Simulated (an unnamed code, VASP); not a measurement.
# One calculation of Ce, two programs

```
CELL_PARAMETERS angstrom
0.00000 2.58060 2.58060
2.58060 0.00000 2.58060
2.58060 2.58060 0.00000
ATOMIC_POSITIONS crystal
Ce 0.00000 0.00000 0.00000
```

Alike in both runs: task relaxation of cell and atoms; functional RPBE; k mesh 11 × 11 × 11; occupations fermi-dirac, width 0.1 eV; no spin polarisation.

```csv
,VASP,unnamed code
version,VASP 6.6.1,unnamed code
potentials or method,"VASP PAW PBE potentials, release 64 (Ce), cutoff 600 eV","plane waves (420 eV) with PAW, scalar-relativistic"
valence electrons in the cell,12,12
```

```tsv
	VASP	unnamed code	unnamed code less VASP
relaxed volume (Å³/atom)	28.41	28.38	-0.027
relaxed cell length with the largest relative difference (Å)	3.425	3.424	-0.0011
```

VASP's potentials were made for PBE, not for RPBE.

Neither program's run includes spin-orbit coupling. Noted on VASP's run: the volume moved by over 15 %.
